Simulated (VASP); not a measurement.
The system is GaSb.

```
Ga Sb
1.0
     0.08176    3.14764    3.14764
     3.14764    0.08176    3.14764
     3.14764    3.14764    0.08176
Ga Sb
1 1
Direct
  0.00145 0.00145 0.00145
  0.24855 0.24855 0.24855
```

This cell differs from its parent crystal: strain along [111] +4.0%.

Base run:

```yaml
Program: VASP 6.6.1
Functional: r2SCAN
Potentials_or_basis: VASP PAW PBE potentials, release 64 (Ga_d, Sb)
Cutoff: 520 eV
k_mesh: 8 × 8 × 8
Occupations: fermi-dirac, width 0.02 eV
Spin: no spin polarisation
```

Its results: pressure -1.7 GPa.

The run is repeated on the same cell with these changes: functional from r2SCAN to PBE; further incar settings from ALGO = Normal; EDIFF = 1e-07; NBANDS = 16 to ALGO = Normal; EDIFF = 1e-06; NBANDS = 16. What comes out?

Pressure 0.1 GPa.

Caveats: the PAW data sets were made with another functional, which shifts forces and pressure a little (some runs).

Wall time of the runs with 2 atoms in the input: PBE single point, 59 s; r2SCAN single point, 5.2 min. They ran on one MPI rank of AMD EPYC 7R43 (Zen 3). The times give a sense of scale, and aren't a controlled comparison. The hosts were shared with other jobs, which can slow a run.
